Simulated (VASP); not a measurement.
# Pb (Im-3m) in VASP: settings compared

Aim: see how the results for Pb move with the level of theory and the settings. Levels: PBE, r2SCAN. Tasks: single point.

Program: VASP 6.6.1. These are calculated values, not measurements. Logs are shortened: lines on timing, memory, paths and dates and some standing lists are left out, and cuts for length are marked.

**1. The cell of the first run**

It takes space group Im-3m (No. 229, cubic). Conventional cell: a = 3.950 Å, b = 3.950 Å, c = 3.950 Å, α = 90.00°, β = 90.00°, γ = 90.00°. Within 4.5 Å of Pb (site symmetry m-3m) lie 14 Pb at 3.42 to 3.95 Å.

This isn't the form of Pb at room conditions, which is fcc.

**2. Single point, PBE (30.82 Å³/atom)**

File INCAR:

```
PREC     = Accurate       # precision mode
ENCUT    = 500            # plane-wave cutoff, eV
EDIFF    = 1E-6           # SCF threshold, eV
ISMEAR   = 0              # smearing method
SIGMA    = 0.05           # smearing width, eV
LREAL    = False          # projectors in reciprocal space
LASPH    = True           # aspherical terms in the spheres
NELM     = 120            # most SCF steps
ALGO     = Normal         # electronic algorithm
ISIF     = 2              # what is computed and relaxed
LWAVE    = False          # write WAVECAR
LCHARG   = True           # write CHGCAR
GGA      = PE             # functional
LELF     = True           # ELF
LVHAR    = True         
NBANDS   = 13             # bands
GGA_COMPAT= False
```

File KPOINTS:

```
regular mesh
0
Gamma
  8 8 8
```

File POSCAR:

```
Pb
1.0
   -1.9750378799      1.9750378799      1.9750378799
    1.9750378799     -1.9750378799      1.9750378799
    1.9750378799      1.9750378799     -1.9750378799
Pb
1
Direct
    0.0000000000      0.0000000000      0.0000000000
```

Potentials or basis: VASP PAW PBE potentials, release 64 (Pb_d).

On the command line:

```sh
> cat potpaw_PBE.64/Pb_d/POTCAR > POTCAR
> mpirun -np 1 vasp_std > vasp.out
```

OUTCAR:

```text
PREC = Accurate
   ENCUT = 500
   EDIFF = 1E-6
   ISMEAR = 0
   LREAL = False
   LASPH = True
   NELM = 120
   ISIF = 2
   GGA = PE

 ion  position               nearest neighbor table
   1  0.000  0.000  0.000-

  LATTYP: Found a body centered cubic cell.
 ALAT       =     3.9500757598

  Lattice vectors:

 A1 = (  -1.9750378799,   1.9750378799,   1.9750378799)
 A2 = (   1.9750378799,  -1.9750378799,   1.9750378799)
 A3 = (   1.9750378799,   1.9750378799,  -1.9750378799)

Analysis of symmetry for initial positions (statically):
=====================================================================
 Subroutine PRICEL returns:
 Original cell was already a primitive cell.

 Routine SETGRP: Setting up the symmetry group for a
 body centered cubic supercell.

 Subroutine GETGRP returns: Found 48 space group operations
 (whereof 48 operations were pure point group operations)
 out of a pool of 48 trial point group operations.

The static configuration has the point symmetry O_h .

Analysis of symmetry for dynamics (positions and initial velocities):
=====================================================================
 Subroutine PRICEL returns:
 Original cell was already a primitive cell.

 Routine SETGRP: Setting up the symmetry group for a
 body centered cubic supercell.

 Subroutine GETGRP returns: Found 48 space group operations
 (whereof 48 operations were pure point group operations)
 out of a pool of 48 trial point group operations.

The dynamic configuration has the point symmetry O_h .

 Subroutine INISYM returns: Found 48 space group operations
 (whereof 48 operations are pure point group operations),
 and found     1 'primitive' translations

----------------------------------------------------------------------------------------

                                     Primitive cell

  volume of cell :      30.8167

  direct lattice vectors                    reciprocal lattice vectors
    -1.975037880  1.975037880  1.975037880     0.000000000  0.253159701  0.253159701
     1.975037880 -1.975037880  1.975037880     0.253159701  0.000000000  0.253159701
     1.975037880  1.975037880 -1.975037880     0.253159701  0.253159701  0.000000000

  length of vectors
     3.420865955  3.420865955  3.420865955     0.358021883  0.358021883  0.358021883

  position of ions in fractional coordinates (direct lattice)
     0.000000000  0.000000000  0.000000000

  ion indices of the primitive-cell ions
   primitive index   ion index
                 1           1

----------------------------------------------------------------------------------------

 KPOINTS: regular mesh

Automatic generation of k-mesh.
 Grid dimensions read from file:
 generate k-points for:    8    8    8

 Generating k-lattice:

  Cartesian coordinates                     Fractional coordinates (reciprocal lattice)
     0.000000000  0.031644963  0.031644963     0.125000000  0.000000000  0.000000000
     0.031644963  0.000000000  0.031644963     0.000000000  0.125000000  0.000000000
     0.031644963  0.031644963  0.000000000     0.000000000  0.000000000  0.125000000

  Length of vectors
     0.044752735  0.044752735  0.044752735

  Shift w.r.t. Gamma in fractional coordinates (k-lattice)
     0.000000000  0.000000000  0.000000000

 Subroutine IBZKPT returns following result:
 ===========================================

 Found     29 irreducible k-points:

 Following reciprocal coordinates:
            Coordinates               Weight
  0.000000  0.000000  0.000000      1.000000
  0.125000  0.000000  0.000000     12.000000
  0.250000  0.000000  0.000000     12.000000
  0.375000  0.000000  0.000000     12.000000
  0.500000  0.000000  0.000000      6.000000
  0.125000  0.125000  0.000000     24.000000
[... 16 lines left out ...]
 -0.250000  0.250000  0.250000      6.000000
 -0.375000  0.375000  0.250000     24.000000
 [... further k-points ...]
   k-points           NKPTS =     29   k-points in BZ     NKDIM =     29   number of bands    NBANDS=     13
   number of dos      NEDOS =    301   number of ions     NIONS =      1
   total plane-waves  NPLWV =  21952
   dimension x,y,z NGX =    28 NGY =   28 NGZ =   28
   dimension x,y,z NGXF=    56 NGYF=   56 NGZF=   56
   ions per type =               1
   NGX,Y,Z   is equivalent  to a cutoff of  13.61, 13.61, 13.61 a.u.
   NGXF,Y,Z  is equivalent  to a cutoff of  27.21, 27.21, 27.21 a.u.
 SYSTEM =  unknown system
   PREC   = accura    normal or accurate (medium, high low for compatibility)
   ISTART =      0    job   : 0-new  1-cont  2-samecut
   ICHARG =      2    charge: 1-file 2-atom 10-const
   ISPIN  =      1    spin polarized calculation?
   LNONCOLLINEAR =      F non collinear calculations
   LSORBIT =      F    spin-orbit coupling
   LASPH  =      T    aspherical Exc in radial PAW
   ENCUT  =  500.0 eV  36.75 Ry    6.06 a.u.   6.24  6.24  6.24*2*pi/ulx,y,z
   NELM   =    120;   NELMIN=  2; NELMDL= -5     # of ELM steps
   EDIFF  = 0.1E-05   stopping-criterion for ELM
   LREAL  =      F    real-space projection
   EDIFFG = 0.1E-04   stopping-criterion for IOM
   NSW    =      0    number of steps for IOM
   IBRION =     -1    ionic relax: 0-MD 1-quasi-New 2-CG
   NFREE  =      0    steps in history (QN), initial steepest desc. (CG)
   ISIF   =      2    stress and relaxation
   ISYM   =      2    0-nonsym 1-usesym 2-fastsym
   POTIM  = 0.5000    time-step for ionic-motion
   TEBEG  =    0.0;   TEEND  =   0.0 temperature during run
   PSTRESS=    0.0 pullay stress
   NELECT =      14.0000    total number of electrons
   NUPDOWN=      -1.0000    fix difference up-down
   EMIN   =  10.00;   EMAX   =-10.00  energy-range for DOS
   EFERMI =   0.00;   METHOD = LEGACY
   ISMEAR =     0;   SIGMA  =   0.05  broadening in eV -4-tet -1-fermi 0-gaus
   EFERMI_NEDOS =   21; number of points for ismear=-14 and -15
   IALGO  =     38    algorithm
   IMIX   =      4    mixing-type and parameters
     AMIX     =   0.40;   BMIX     =  1.00
     AMIX_MAG =   1.60;   BMIX_MAG =  1.00
  volume/ion in A,a.u.               =      30.82       207.96
  Fermi-wavevector in a.u.,A,eV,Ry     =   1.258506  2.378232 21.549428  1.583838
  Thomas-Fermi vector in A             =   2.392113
   LORBIT       =      0    0 simple, 1 ext, 2 COOP (PROOUT), +10 PAW based schemes
   GGA     = PE    functional components
   LHFCALC =     F    Hartree Fock is set to
   AEXX    =    0.0000 exact exchange contribution
   IVDW    =     0    specifies the selected vdW correction
   LEPSILON=     F    determine dielectric tensor
   LRPA    =     F    only Hartree local field effects (RPA)
 non-spin polarized calculation
 Gauss-broadening in eV      SIGMA  =   0.05
  energy-cutoff  :      500.00
  volume of cell :       30.82
 maximum number of plane-waves:       798
 NGX is ok and might be reduce to    28

 number of electron      14.0000003 magnetization

 Free energy of the ion-electron system (eV)
  ---------------------------------------------------
  ext. energy  EPLUGINS =         0.00000000
  ---------------------------------------------------
  free energy    TOTEN  =        -3.53987670 eV

  energy without entropy =       -3.53923001  energy(sigma->0) =       -3.53955335

 E-fermi :   7.1432     XC(G=0): -10.1098

 val. band max:        7.1357388716   @ k =   0.5000   0.5000   0.3750
 cond. band min:       7.3100960489   @ k =   0.1250   0.1250   0.1250
 fundamental gap:      0.1743571774
 Fermi energy:         7.1431785606

 k-point     1 :       0.0000    0.0000    0.0000
  band No.  band energies     occupation
      1     -10.0099      2.00000
      2     -10.0099      2.00000
      3     -10.0099      2.00000
      4      -9.7804      2.00000
      5      -9.7804      2.00000
      6      -4.5450      2.00000
      7      14.6058      0.00000
      8      14.6058      0.00000
      9      14.6058      0.00000
     10      18.1915      0.00000
     11      18.1915      0.00000
     12      18.1915      0.00000
     13      18.7300      0.00000

 k-point     2 :       0.1250    0.0000    0.0000
  band No.  band energies     occupation
      1     -10.0218      2.00000
      2      -9.9960      2.00000
      3      -9.9577      2.00000
      4      -9.7931      2.00000
      5      -9.7816      2.00000
      6      -4.2321      2.00000
      7      11.9805      0.00000
      8      13.6716      0.00000
      9      14.1977      0.00000
     10      16.7665      0.00000
     11      17.5211      0.00000
     12      18.0414      0.00000
     13      20.0470      0.00000

 k-point     3 :       0.2500    0.0000    0.0000
  band No.  band energies     occupation
      1     -10.0503      2.00000
      2      -9.9796      2.00000
      3      -9.8290      2.00000
      4      -9.8115      2.00000
      5      -9.7842      2.00000
      6      -3.3006      2.00000
      7       8.1656      0.00000
      8      12.1051      0.00000
      9      13.2722      0.00000
     10      15.4991      0.00000
     11      16.6839      0.00000
     12      18.6627      0.00000
     13      20.7065      0.00000

 k-point     4 :       0.3750    0.0000    0.0000
  band No.  band energies     occupation
      1     -10.0787      2.00000
      2      -9.9944      2.00000
      3      -9.8043      2.00000
      4      -9.7865      2.00000
      5      -9.6961      2.00000
      6      -1.8566      2.00000
      7       4.8502      2.00000
      8      10.9393      0.00000
      9      12.4969      0.00000
     10      14.8015      0.00000
     11      16.1629      0.00000
     12      19.9965      0.00000
     13      21.3211      0.00000

 k-point     5 :       0.5000    0.0000    0.0000
  band No.  band energies     occupation
      1     -10.0904      2.00000
      2     -10.0083      2.00000
      3      -9.7951      2.00000
      4      -9.7874      2.00000
      5      -9.6397      2.00000
      6      -0.7731      2.00000
      7       3.1287      2.00000
      8      10.5191      0.00000
      9      12.2119      0.00000
     10      14.5815      0.00000
     11      15.9899      0.00000
     12      20.9486      0.00000
     13      21.6996      0.00000
[... 257 lines left out ...]
 k-point    22 :       0.2500    0.2500    0.2500
  band No.  band energies     occupation
      1      -9.9098      2.00000
      2      -9.9098      2.00000
      3      -9.9098      2.00000
      4      -9.7856      2.00000
      5      -9.7856      2.00000
      6      -0.0815      2.00000
      7       6.0872      2.00000
      8       6.0872      2.00000
      9       6.0872      2.00000
     10      23.7438      0.00000
     11      23.7438      0.00000
     12      23.7438      0.00000
     13      25.0715      0.00000

 k-point    23 :      -0.2500    0.2500    0.2500
  band No.  band energies     occupation
      1      -9.9181      2.00000
      2      -9.8752      2.00000
      3      -9.8752      2.00000
      4      -9.8423      2.00000
      5      -9.8394      2.00000
      6      -2.1032      2.00000
      7       8.1780      0.00000
      8       9.6710      0.00000
      9       9.6710      0.00000
     10      13.4478      0.00000
     11      20.3171      0.00000
     12      20.3171      0.00000
     13      20.6631      0.00000

 k-point    24 :      -0.3750    0.3750    0.2500
  band No.  band energies     occupation
      1      -9.9668      2.00000
      2      -9.9006      2.00000
      3      -9.8806      2.00000
      4      -9.8089      2.00000
      5      -9.7165      2.00000
      6      -0.7570      2.00000
      7       5.9352      2.00000
      8       8.5917      0.00000
      9       9.2943      0.00000
     10      13.4999      0.00000
     11      17.7332      0.00000
     12      20.0665      0.00000
     13      20.1127      0.00000

 [... further k-points ...]

------------------------ aborting loop because EDIFF is reached ----------------------------------------

  FORCE on cell =-STRESS in cart. coord.  units (eV):
  Direction    XX          YY          ZZ          XY          YZ          ZX
  --------------------------------------------------------------------------------------
  -------------------------------------------------------------------------------------
  Total        0.3032418      0.3032418      0.3032418      0.0000000      0.0000000      0.0000000
  in kB       15.7657035     15.7657035     15.7657035      0.0000000      0.0000000      0.0000000
  external PRESSURE =      15.7657035 kB  Pullay stress =       0.0000000 kB

 VOLUME and BASIS-vectors are now :
 -----------------------------------------------------------------------------
  energy-cutoff  :      500.00
  volume of cell :       30.82
      direct lattice vectors                 reciprocal lattice vectors
    -1.975037880  1.975037880  1.975037880     0.000000000  0.253159701  0.253159701
     1.975037880 -1.975037880  1.975037880     0.253159701  0.000000000  0.253159701
     1.975037880  1.975037880 -1.975037880     0.253159701  0.253159701  0.000000000

 POSITION                                       TOTAL-FORCE (eV/Angst)
 -----------------------------------------------------------------------------------
      0.00000      0.00000      0.00000         0.000000     -0.000000     -0.000000
 -----------------------------------------------------------------------------------
    total drift:                               -0.000000     -0.000000     -0.000000

  FREE ENERGIE OF THE ION-ELECTRON SYSTEM (eV)
  ---------------------------------------------------
  free  energy   TOTEN  =        -3.5398766956 eV

  energy  without entropy=       -3.5392300058  energy(sigma->0) =       -3.53955335
```

Wall time 17 s (1 thread of Intel Xeon 8259CL, shared host); peak memory 0.16 GiB.

Results:

```
Free energy            : -3.5399 eV
Pressure               : 1.6 GPa
Band gap on the k mesh : zero (bands 7 and 8 overlap by 9.38 eV)
```

Levels at points of the mesh, in eV from the Fermi level:
```csv
k point,band 4,band 5,band 6,band 7,band 8,band 9,band 10,band 11
"(0.00, 0.00, 0.00)",-16.92,-16.92,-11.69,7.46,7.46,7.46,11.05,11.05
"(0.50, 0.00, 0.00)",-16.93,-16.78,-7.92,-4.01,3.38,5.07,7.44,8.85
"(0.50, 0.50, 0.50)",-16.82,-16.82,-5.26,-0.39,-0.39,-0.39,4.52,4.52
```

Caveat: spin-orbit coupling is left out, which moves the levels of the heavy elements.

[end of part 1 of 2]

The gap in the log of VASP goes by the Fermi energy; the results here count the filled bands.